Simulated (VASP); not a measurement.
## GaSb: single point with PBE

GaSb:

```
CELL_PARAMETERS angstrom
3.10774 3.10774 0.00000
-3.10774 3.10774 0.00000
0.00000 0.00000 6.21549
ATOMIC_POSITIONS crystal
Ga 0.00000 0.00000 0.00000
Ga 0.50000 0.50000 0.50000
Sb 0.50000 0.00000 0.25000
Sb 0.00000 0.50000 0.75000
```

```json
{
  "Program": "VASP 6.6.1",
  "Task": "single point",
  "Functional": "PBE",
  "Potentials or basis": "VASP PAW PBE potentials, release 64 (Ga_d, Sb)",
  "Cutoff": "520 eV",
  "k mesh": "12 × 12 × 8",
  "Occupations": "gaussian, width 0.1 eV",
  "Spin": "no spin polarisation"
}
```

The pressure is 0.0 GPa. The band gap on the k mesh is zero (filled and empty bands touch).

Levels at points of the mesh, in eV from the Fermi level:
```csv
k point,band 16,band 17,band 18,band 19,band 20,band 21
"(0.00, 0.00, 0.00)",-0.36,-0.06,-0.06,-0.06,0.89,1.28
"(0.50, 0.00, 0.00)",-3.06,-1.21,-1.21,1.85,1.85,4.46
"(0.50, 0.50, 0.00)",-2.48,-2.48,-2.48,0.89,0.89,1.28
"(0.00, 0.00, 0.50)",-1.62,-1.62,-1.62,1.23,1.23,2.57
"(0.50, 0.00, 0.50)",-1.14,-1.14,-1.14,0.25,0.25,3.68
"(0.50, 0.50, 0.50)",-3.20,-2.98,-2.98,3.44,3.44,4.23
```

Run time: 3.8 min on 1 thread of Intel(R) Xeon(R) Platinum 8488C (Sapphire Rapids) (shared host), peak memory 0.51 GiB.

Caveat: semilocal functionals underestimate gaps, and a narrow one can read as zero; spin-orbit coupling is left out, which moves the levels of the heavy elements.
